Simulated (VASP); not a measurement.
# Pr2F (P6/mmm) in VASP: a series of runs

Runs on Pr2F. Level: PBE. Tasks: single point, relaxation of cell and atoms.

All numbers are computed with VASP 6.6.1; they aren't measurements. Logs are shortened: lines on timing, memory, paths and dates and some standing lists are left out, and cuts for length are marked.

**1. The cell of the first run**

The structure is hexagonal, space group P6/mmm (No. 191). The conventional cell has a = 4.857 Å, b = 4.857 Å, c = 3.389 Å, α = 90.00°, β = 90.00°, γ = 120.00°. Pr (site symmetry -6m2) has 3 F at 2.80 Å and 5 Pr at 2.80 to 3.39 Å within 3.7 Å. F (site symmetry 6/mmm) has 6 Pr at 2.80 Å and 2 F at 3.39 Å within 3.7 Å.

The cell was generated, and may not be a known phase.

**2. Single point, PBE**

INCAR reads:

```
  PREC = Accurate
  ENCUT = 600
  EDIFF = 1E-6
  ISMEAR = 0
  SIGMA = 0.1
  LREAL = F
  LASPH = T
  NELM = 200
  ALGO = Normal
  ISIF = 2
  LWAVE = F
  LCHARG = T
  GGA = PE
  LELF = T
  LVHAR = T
  NBANDS = 22
  GGA_COMPAT = F
  LMAXMIX = 6
```

KPOINTS reads:

```
regular mesh
0
Gamma
  6 6 6
```

POSCAR reads:

```
Pr2F
1.0
    4.8572332300      0.0000000000      0.0000000000
   -2.4286166100      4.2064873700      0.0000000000
    0.0000000000      0.0000000000      3.3890420500
Pr F
2 1
Direct
    0.3333333300      0.6666666700      0.5000000000
    0.6666666700      0.3333333300      0.5000000000
    0.0000000000      0.0000000000      0.5000000000
```

Potentials or basis: VASP PAW PBE potentials, release 64 (Pr_3, F), 4f in core.

Command:

```bash
cat potpaw_PBE.64/Pr_3/POTCAR potpaw_PBE.64/F/POTCAR > POTCAR
mpirun -np 1 vasp_std > vasp.out
```

OUTCAR:

```text
PREC = Accurate
   ENCUT = 600
   EDIFF = 1E-6
   ISMEAR = 0
   LREAL = F
   LASPH = T
   NELM = 200
   ISIF = 2
   GGA = PE

 ion  position               nearest neighbor table
   1  0.333  0.667  0.500-   3 2.80   2 2.80   2 2.80   3 2.80   3 2.80   2 2.80
   2  0.667  0.333  0.500-   3 2.80   1 2.80   1 2.80   3 2.80   3 2.80   1 2.80
   3  0.000  0.000  0.500-   1 2.80   2 2.80   1 2.80   2 2.80   2 2.80   1 2.80

  LATTYP: Found a hexagonal cell.
 ALAT       =     4.8572332300
 C/A-ratio  =     0.6977309694

  Lattice vectors:

 A1 = (   4.8572332300,   0.0000000000,   0.0000000000)
 A2 = (  -2.4286166100,   4.2064873700,   0.0000000000)
 A3 = (   0.0000000000,   0.0000000000,   3.3890420500)

Analysis of symmetry for initial positions (statically):
=====================================================================
 Subroutine PRICEL returns:
 Original cell was already a primitive cell.

 Routine SETGRP: Setting up the symmetry group for a
 hexagonal supercell.

 Subroutine GETGRP returns: Found 24 space group operations
 (whereof 24 operations were pure point group operations)
 out of a pool of 24 trial point group operations.

The static configuration has the point symmetry D_6h.

Analysis of symmetry for dynamics (positions and initial velocities):
=====================================================================
 Subroutine PRICEL returns:
 Original cell was already a primitive cell.

 Routine SETGRP: Setting up the symmetry group for a
 hexagonal supercell.

 Subroutine GETGRP returns: Found 24 space group operations
 (whereof 24 operations were pure point group operations)
 out of a pool of 24 trial point group operations.

The dynamic configuration has the point symmetry D_6h.

 Subroutine INISYM returns: Found 24 space group operations
 (whereof 24 operations are pure point group operations),
 and found     1 'primitive' translations

----------------------------------------------------------------------------------------

                                     Primitive cell

  volume of cell :      69.2445

  direct lattice vectors                    reciprocal lattice vectors
     4.857233230  0.000000000  0.000000000     0.205878522  0.118864020  0.000000000
    -2.428616610  4.206487370  0.000000000     0.000000000  0.237728041  0.000000000
     0.000000000  0.000000000  3.389042050     0.000000000  0.000000000  0.295068632

[... 75 lines left out ...]
 SYSTEM =  unknown system
   PREC   = accura    normal or accurate (medium, high low for compatibility)
   ISTART =      0    job   : 0-new  1-cont  2-samecut
   ICHARG =      2    charge: 1-file 2-atom 10-const
   ISPIN  =      1    spin polarized calculation?
   LNONCOLLINEAR =      F non collinear calculations
   LSORBIT =      F    spin-orbit coupling
   LASPH  =      T    aspherical Exc in radial PAW
   ENCUT  =  600.0 eV  44.10 Ry    6.64 a.u.   9.70  9.70  6.77*2*pi/ulx,y,z
   NELM   =    200;   NELMIN=  2; NELMDL= -5     # of ELM steps
   EDIFF  = 0.1E-05   stopping-criterion for ELM
   LREAL  =      F    real-space projection
[... 7 lines left out ...]
   TEBEG  =    0.0;   TEEND  =   0.0 temperature during run
   PSTRESS=    0.0 pullay stress
   NELECT =      29.0000    total number of electrons
   NUPDOWN=      -1.0000    fix difference up-down
   EMIN   =  10.00;   EMAX   =-10.00  energy-range for DOS
   EFERMI =   0.00;   METHOD = LEGACY
   ISMEAR =     0;   SIGMA  =   0.10  broadening in eV -4-tet -1-fermi 0-gaus
   EFERMI_NEDOS =   21; number of points for ismear=-14 and -15
   IALGO  =     38    algorithm
   IMIX   =      4    mixing-type and parameters
     AMIX     =   0.40;   BMIX     =  1.00
     AMIX_MAG =   1.60;   BMIX_MAG =  1.00
  volume/ion in A,a.u.               =      23.08       155.76
  Fermi-wavevector in a.u.,A,eV,Ry     =   1.224839  2.314610 20.411875  1.500231
  Thomas-Fermi vector in A             =   2.359899
   LORBIT       =      0    0 simple, 1 ext, 2 COOP (PROOUT), +10 PAW based schemes
   GGA     = PE    functional components
   LHFCALC =     F    Hartree Fock is set to
   AEXX    =    0.0000 exact exchange contribution
   IVDW    =     0    specifies the selected vdW correction
   LEPSILON=     F    determine dielectric tensor
   LRPA    =     F    only Hartree local field effects (RPA)
 non-spin polarized calculation
 Gauss-broadening in eV      SIGMA  =   0.10
  energy-cutoff  :      600.00
  volume of cell :       69.24
 maximum number of plane-waves:      2328
 NGX is ok and might be reduce to    40
   NGX = 19   NGY = 19   NGZ = 13

 number of electron      28.9999993 magnetization

 Free energy of the ion-electron system (eV)
  ---------------------------------------------------
  ext. energy  EPLUGINS =         0.00000000
  ---------------------------------------------------
  free energy    TOTEN  =       -12.28279941 eV

  energy without entropy =      -12.26030402  energy(sigma->0) =      -12.27155172

 E-fermi :   4.4896     XC(G=0): -10.1757

 val. band max:        4.4291317647   @ k =   0.3333   0.3333   0.3333
 cond. band min:       4.4980595536   @ k =   0.1667   0.1667   0.1667
 fundamental gap:      0.0689277889
 Fermi energy:         4.4895534444

 k-point     1 :       0.0000    0.0000    0.0000
  band No.  band energies     occupation
      1     -32.9431      2.00000
      2     -31.7277      2.00000
      3     -19.9065      2.00000
      4     -16.1131      2.00000
      5     -16.1131      2.00000
      6     -13.9567      2.00000
[... 589 lines left out ...]
     21       9.9898      0.00000
     22      10.3239      0.00000

 [... further k-points ...]

------------------------ aborting loop because EDIFF is reached ----------------------------------------

  FORCE on cell =-STRESS in cart. coord.  units (eV):
  Direction    XX          YY          ZZ          XY          YZ          ZX
  --------------------------------------------------------------------------------------
  -------------------------------------------------------------------------------------
  Total        4.0497120      4.0497120      0.2563533      0.0000000      0.0000000      0.0000000
  in kB       93.7020773     93.7020773      5.9314930      0.0000001      0.0000000      0.0000000
  external PRESSURE =      64.4452159 kB  Pullay stress =       0.0000000 kB

 VOLUME and BASIS-vectors are now :
 -----------------------------------------------------------------------------
  energy-cutoff  :      600.00
  volume of cell :       69.24
      direct lattice vectors                 reciprocal lattice vectors
     4.857233230  0.000000000  0.000000000     0.205878522  0.118864020  0.000000000
    -2.428616610  4.206487370  0.000000000     0.000000000  0.237728041  0.000000000
     0.000000000  0.000000000  3.389042050     0.000000000  0.000000000  0.295068632

 POSITION                                       TOTAL-FORCE (eV/Angst)
 -----------------------------------------------------------------------------------
     -0.00000      2.80432      1.69452         0.000000      0.000000      0.000000
      2.42862      1.40216      1.69452        -0.000000      0.000000      0.000000
      0.00000      0.00000      1.69452         0.000000      0.000000      0.000000
 -----------------------------------------------------------------------------------
    total drift:                                0.000000     -0.000000      0.000000

  FREE ENERGIE OF THE ION-ELECTRON SYSTEM (eV)
  ---------------------------------------------------
  free  energy   TOTEN  =       -12.2827994134 eV

  energy  without entropy=      -12.2603040235  energy(sigma->0) =      -12.27155172
```

OSZICAR:

```text
N       E                     dE             d eps       ncg     rms          rms(c)
DAV:   1     0.249003279929E+03    0.24900E+03   -0.15728E+04  1240   0.137E+03
DAV:   2     0.296196779368E+01   -0.24604E+03   -0.23734E+03  1484   0.336E+02
DAV:   3    -0.123032607724E+02   -0.15265E+02   -0.14903E+02  1968   0.758E+01
DAV:   4    -0.128738440041E+02   -0.57058E+00   -0.56730E+00  1644   0.120E+01
DAV:   5    -0.128807748574E+02   -0.69309E-02   -0.69290E-02  1658   0.126E+00    0.946E+00
DAV:   6    -0.124262030338E+02    0.45457E+00   -0.18612E+00  1376   0.742E+00    0.537E+00
DAV:   7    -0.123178122589E+02    0.10839E+00   -0.36532E-01  1614   0.377E+00    0.251E+00
DAV:   8    -0.122811738705E+02    0.36638E-01   -0.11214E-01  1770   0.229E+00    0.311E-01
DAV:   9    -0.122826652938E+02   -0.14914E-02   -0.44317E-03  1626   0.454E-01    0.101E-01
DAV:  10    -0.122828058585E+02   -0.14056E-03   -0.34589E-04  1866   0.102E-01    0.145E-02
DAV:  11    -0.122827999014E+02    0.59572E-05   -0.19395E-05  1562   0.254E-02    0.425E-03
DAV:  12    -0.122827994134E+02    0.48796E-06   -0.20663E-06  1276   0.759E-03
   1 F= -.12282799E+02 E0= -.12271552E+02  d E =-.224954E-01
```

Run time: 23 s. Hardware: 1 thread of AMD EPYC 9R45 (Zen 5), shared host; peak memory 0.19 GiB.

Results:

* Free energy: -12.2828 eV
* Pressure: 6.4 GPa
* Band gap on the k mesh: zero (an odd number of electrons rules out a gap without spin polarisation)

Stress tensor (GPa, compression positive):
```
9.37 0.00 0.00
0.00 9.37 0.00
0.00 0.00 0.59
```

Caveat: the stress differs along the axes, from 1 to 9 GPa; spin-orbit coupling is left out, which moves the levels of the heavy elements; the 4f electrons are frozen in the core, so they carry no moment and show no levels; the run has no spin polarisation.

**3. Single point, PBE**

This run uses another cell than the first one, of 26.40 Å³/atom.

INCAR reads:

```
SYSTEM = Pr2F
PREC = Accurate
ENCUT = 600
EDIFF = 1E-6
ISMEAR = 0
SIGMA = 0.1
LREAL = .False.
LASPH = .True.
NELM = 200
ALGO = Normal
ISIF = 2
LWAVE = .False.
LCHARG = .False.
GGA = PE
NBANDS = 22
GGA_COMPAT = .False.
LMAXMIX = 6
```

KPOINTS reads:

```
regular mesh
0
Gamma
  6 6 6
  0 0 0
```

POSCAR reads:

```
Pr2F
1.0
    5.2028906117     -0.0000000031      0.0000000000
   -2.6014453032      4.5058354444      0.0000000000
    0.0000000000      0.0000000000      3.3789221658
Pr F
2 1
Direct
    0.3333333333      0.6666666667      0.5000000000
    0.6666666667      0.3333333333      0.5000000000
    0.0000000000      0.0000000000      0.5000000000
```

Potentials or basis: VASP PAW PBE potentials, release 64 (Pr_3, F), 4f in core.

Command:

```bash
cat potpaw_PBE.64/Pr_3/POTCAR potpaw_PBE.64/F/POTCAR > POTCAR
mpirun -np 1 vasp_std > vasp.out
```

OUTCAR:

```text
SYSTEM = Pr2F
   PREC = Accurate
   ENCUT = 600
   EDIFF = 1E-6
   ISMEAR = 0
   LREAL = .False.
   LASPH = .True.
   NELM = 200
   ISIF = 2
   GGA = PE

 ion  position               nearest neighbor table
   1  0.333  0.667  0.500-   2 3.00   2 3.00   2 3.00
   2  0.667  0.333  0.500-   1 3.00   1 3.00   1 3.00
   3  0.000  0.000  0.500-

  LATTYP: Found a hexagonal cell.
 ALAT       =     5.2028906117
 C/A-ratio  =     0.6494317136

  Lattice vectors:

 A1 = (   5.2028906117,  -0.0000000031,   0.0000000000)
 A2 = (  -2.6014453032,   4.5058354444,   0.0000000000)
 A3 = (   0.0000000000,   0.0000000000,   3.3789221658)

Analysis of symmetry for initial positions (statically):
=====================================================================
 Subroutine PRICEL returns:
 Original cell was already a primitive cell.

 Routine SETGRP: Setting up the symmetry group for a
 hexagonal supercell.

 Subroutine GETGRP returns: Found 24 space group operations
 (whereof 24 operations were pure point group operations)
 out of a pool of 24 trial point group operations.
[... 162 lines left out ...]
  free energy    TOTEN  =       -12.54274425 eV

  energy without entropy =      -12.52510982  energy(sigma->0) =      -12.53392704

 E-fermi :   3.4969     XC(G=0):  -9.5864

 val. band max:        3.4718118034   @ k =   0.1667   0.1667   0.1667
 cond. band min:       3.5223770920   @ k =   0.3333   0.0000   0.3333
 fundamental gap:      0.0505652887
 Fermi energy:         3.4969098719

 k-point     1 :       0.0000    0.0000    0.0000
  band No.  band energies     occupation
      1     -33.6863      2.00000
      2     -33.0404      2.00000
      3     -19.8273      2.00000
      4     -16.5068      2.00000
      5     -16.5068      2.00000
      6     -14.8110      2.00000
[... 589 lines left out ...]
     21       8.1953      0.00000
     22       8.2689      0.00000

 [... further k-points ...]

------------------------ aborting loop because EDIFF is reached ----------------------------------------

  FORCE on cell =-STRESS in cart. coord.  units (eV):
  Direction    XX          YY          ZZ          XY          YZ          ZX
  --------------------------------------------------------------------------------------
  -------------------------------------------------------------------------------------
  Total       -0.0616392     -0.0616392     -0.0342155      0.0000000     -0.0000000      0.0000000
  in kB       -1.2467212     -1.2467212     -0.6920471      0.0000000     -0.0000000      0.0000000
  external PRESSURE =      -1.0618298 kB  Pullay stress =       0.0000000 kB

 VOLUME and BASIS-vectors are now :
 -----------------------------------------------------------------------------
  energy-cutoff  :      600.00
  volume of cell :       79.21
      direct lattice vectors                 reciprocal lattice vectors
     5.202890612 -0.000000003  0.000000000     0.192200850  0.110967213  0.000000000
    -2.601445303  4.505835444  0.000000000     0.000000000  0.221934425  0.000000000
     0.000000000  0.000000000  3.378922166     0.000000000  0.000000000  0.295952363

 POSITION                                       TOTAL-FORCE (eV/Angst)
 -----------------------------------------------------------------------------------
      0.00000      3.00389      1.68946         0.000000     -0.000000     -0.000000
      2.60145      1.50195      1.68946        -0.000000      0.000000      0.000000
      0.00000      0.00000      1.68946        -0.000000     -0.000000     -0.000000
 -----------------------------------------------------------------------------------
    total drift:                               -0.000000      0.000000     -0.000000

  FREE ENERGIE OF THE ION-ELECTRON SYSTEM (eV)
  ---------------------------------------------------
  free  energy   TOTEN  =       -12.5427442514 eV

  energy  without entropy=      -12.5251098235  energy(sigma->0) =      -12.53392704
```

OSZICAR:

```text
N       E                     dE             d eps       ncg     rms          rms(c)
DAV:   1     0.248241045992E+03    0.24824E+03   -0.15303E+04  1232   0.135E+03
DAV:   2     0.379427284411E+01   -0.24445E+03   -0.23619E+03  1472   0.328E+02
DAV:   3    -0.124279404205E+02   -0.16222E+02   -0.15586E+02  1982   0.756E+01
DAV:   4    -0.131198161997E+02   -0.69188E+00   -0.68836E+00  1678   0.125E+01
DAV:   5    -0.131306087939E+02   -0.10793E-01   -0.10791E-01  1684   0.156E+00    0.781E+00
DAV:   6    -0.126479158240E+02    0.48269E+00   -0.31474E+00  1352   0.821E+00    0.449E+00
DAV:   7    -0.125666399585E+02    0.81276E-01   -0.48096E-01  1430   0.373E+00    0.226E+00
DAV:   8    -0.125410866771E+02    0.25553E-01   -0.10695E-01  1974   0.213E+00    0.303E-01
DAV:   9    -0.125423755938E+02   -0.12889E-02   -0.43940E-03  1604   0.420E-01    0.119E-01
DAV:  10    -0.125427508306E+02   -0.37524E-03   -0.74686E-04  1474   0.162E-01    0.192E-02
DAV:  11    -0.125427470843E+02    0.37464E-05   -0.45777E-05  1600   0.387E-02    0.103E-02
DAV:  12    -0.125427466718E+02    0.41249E-06   -0.21513E-05  1434   0.221E-02    0.863E-03
DAV:  13    -0.125427443088E+02    0.23630E-05   -0.68243E-06  1458   0.137E-02    0.804E-04
DAV:  14    -0.125427442514E+02    0.57409E-07   -0.12399E-07   802   0.236E-03
   1 F= -.12542744E+02 E0= -.12533927E+02  d E =-.176344E-01
```

stdout:

```text
POSCAR found type information on POSCAR PrF
 POSCAR found :  2 types and       3 ions
 scaLAPACK will be used
 LDA part: xc-table for (Slater+PW92), standard interpolation
 POSCAR, INCAR and KPOINTS ok, starting setup
 FFT: planning ... GRIDC
 FFT: planning ... GRID_SOFT
 FFT: planning ... GRID
 WAVECAR not read
 entering main loop
```

Run time: 30 s. Hardware: 1 thread of AMD EPYC 9R45 (Zen 5), shared host; peak memory 0.21 GiB.

What came out:

| Item | Value |
| --- | --- |
| Free energy | -12.5427 eV |
| Pressure | -0.1 GPa |
| Band gap on the k mesh | zero (an odd number of electrons rules out a gap without spin polarisation) |

Caveat: spin-orbit coupling is left out, which moves the levels of the heavy elements; the 4f electrons are frozen in the core, so they carry no moment and show no levels; the run has no spin polarisation.

**4. Relaxation of cell and atoms, PBE**

INCAR reads:

```
SYSTEM = Pr2F
PREC = Accurate
ENCUT = 600
EDIFF = 1E-7
ISMEAR = 0
SIGMA = 0.1
LREAL = .False.
LASPH = .True.
NELM = 200
ALGO = Normal
ISIF = 3
LWAVE = .False.
LCHARG = .False.
GGA = PE
IBRION = 2
NSW = 90
EDIFFG = -0.04
GGA_COMPAT = .False.
NELMIN = 4
LMAXMIX = 6
```

KPOINTS reads:

```
Automatic mesh
0
Gamma
  6 6 6
  0 0 0
```

POSCAR reads:

```
Pr2F
1.0
    4.8572332300      0.0000000000      0.0000000000
   -2.4286166100      4.2064873700      0.0000000000
    0.0000000000      0.0000000000      3.3890420500
Pr F
2 1
Direct
    0.3333333300      0.6666666700      0.5000000000
    0.6666666700      0.3333333300      0.5000000000
    0.0000000000      0.0000000000      0.5000000000
```

Command:

```bash
cat potpaw_PBE.64/Pr_3/POTCAR potpaw_PBE.64/F/POTCAR > POTCAR
mpirun -np 1 vasp_std > vasp.out
```

It took 1.7 min on 1 thread of AMD EPYC 9R45 (Zen 5), shared host; peak memory 0.19 GiB.

Results (log left out):

- Free energy: -12.5371 eV
- Relaxed volume: 26.38 Å³/atom
- Relaxed cell: a = 5.200 Å, b = 5.200 Å, c = 3.379 Å, α = 90.00°, β = 90.00°, γ = 120.00°
- Space group after relaxing (to 0.1 Å): P6/mmm (No. 191)
- Energy gained by relaxing: 84.8 meV/atom
- Ionic steps: 5
- Pressure after relaxing: 0.0 GPa
- Band gap on the k mesh: zero (an odd number of electrons rules out a gap without spin polarisation)

Step by step:
```
step  energy change (eV)  largest force (eV/Å)  pressure (GPa)  volume (Å³)
   1              0.0000                0.0000            6.44        69.24
   2             -0.2515                0.0000            0.05        78.87
   3             -0.2525                0.0000           -0.38        79.86
   4             -0.2526                0.0000           -0.28        79.62
   5             -0.2543                0.0000           -0.05        79.15
```

Final structure:
```
CELL_PARAMETERS angstrom
5.20038 0.00000 0.00000
-2.60019 4.50366 0.00000
0.00000 0.00000 3.37945
ATOMIC_POSITIONS crystal
Pr 0.33333 0.66667 0.50000
Pr 0.66667 0.33333 0.50000
F 0.00000 0.00000 0.50000
```

Levels at points of the mesh, in eV from the Fermi level:
| k point | band 12 | band 13 | band 14 | band 15 | band 16 | band 17 | band 18 |
| --- | --- | --- | --- | --- | --- | --- | --- |
| (0.00, 0.00, 0.00) | -4.20 | -2.58 | -0.64 | 0.58 | 1.79 | 1.79 | 2.22 |
| (0.50, 0.00, 0.00) | -4.24 | -1.52 | -1.10 | -0.69 | 0.07 | 1.10 | 2.12 |
| (0.00, 0.00, 0.50) | -4.89 | -1.48 | -1.48 | 0.30 | 1.66 | 1.66 | 2.50 |
| (0.50, 0.00, 0.50) | -5.05 | -2.00 | -1.04 | -0.34 | 0.52 | 0.65 | 1.91 |

Caveat: spin-orbit coupling is left out, which moves the levels of the heavy elements; the 4f electrons are frozen in the core, so they carry no moment and show no levels; the run has no spin polarisation.

(Part 1 of 2 ends here.)

The gap in the log of VASP goes by the Fermi energy; the results here count the filled bands.